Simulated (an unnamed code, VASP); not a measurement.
# Tl: VASP beside the unnamed code

File INCAR:

```
PREC = Accurate ; ENCUT = 520
EDIFF = 1E-6 ; ISMEAR = -1
SIGMA = 0.1 ; LREAL = False
LASPH = True ; NELM = 60
ALGO = Normal ; ISIF = 2
LWAVE = False ; LCHARG = False
GGA = PE ; NBANDS = 20
```

KPOINTS

```
regular mesh
0
Gamma
  17 17 9
```

File POSCAR:

```
Tl
1.0
    3.6835775815      0.0000000000      0.0000000000
   -1.8417887907      3.1900717623      0.0000000000
    0.0000000000      0.0000000000      5.7885496316
Tl
2
Direct
    0.3333333333      0.6666666667      0.2500000000
    0.6666666667      0.3333333333      0.7500000000
```

Input for the unnamed code:

```yaml
crystal:
  lattice:
    - [3.6835775815, 0.0, 0.0]
    - [-1.8417887907, 3.1900717623, 0.0]
    - [0.0, 0.0, 5.7885496316]
  atoms:
    - { symbol: Tl, position: [0.3333333333, 0.6666666667, 0.25] }
    - { symbol: Tl, position: [0.6666666667, 0.3333333333, 0.75] }
hamiltonian:
  xc: pbe
  pseudopotentials:
    kind: paw
    paw:
      Tl: "pseudopotentials/Tl.paw"
basis:
  ecutwfc: 420
  fft_grid_basis: typed
kpoints:
  mp_grid: { grid: [17, 17, 9], shift: [0, 0, 0] }
magnetization:
  spin_polarized: false
scf:
  occupations: { method: fermi_dirac, width: 0.1 }
output:
  stress: true
```

Alike in both runs: task single point; functional PBE; k mesh 17 × 17 × 9; occupations fermi-dirac, width 0.1 eV; no spin polarisation.

```csv
,VASP,unnamed code
version,VASP 6.6.1,unnamed code
potentials or method,"VASP PAW PBE potentials, release 64 (Tl_d)","plane waves (420 eV) with PAW, scalar-relativistic"
plane-wave cutoff (eV),520,420
valence electrons in the cell,26,26
```

```tsv
	VASP	unnamed code	unnamed code less VASP
pressure (GPa)	-1.7	-1.7	+0.06
```

Spin-orbit coupling is off throughout.
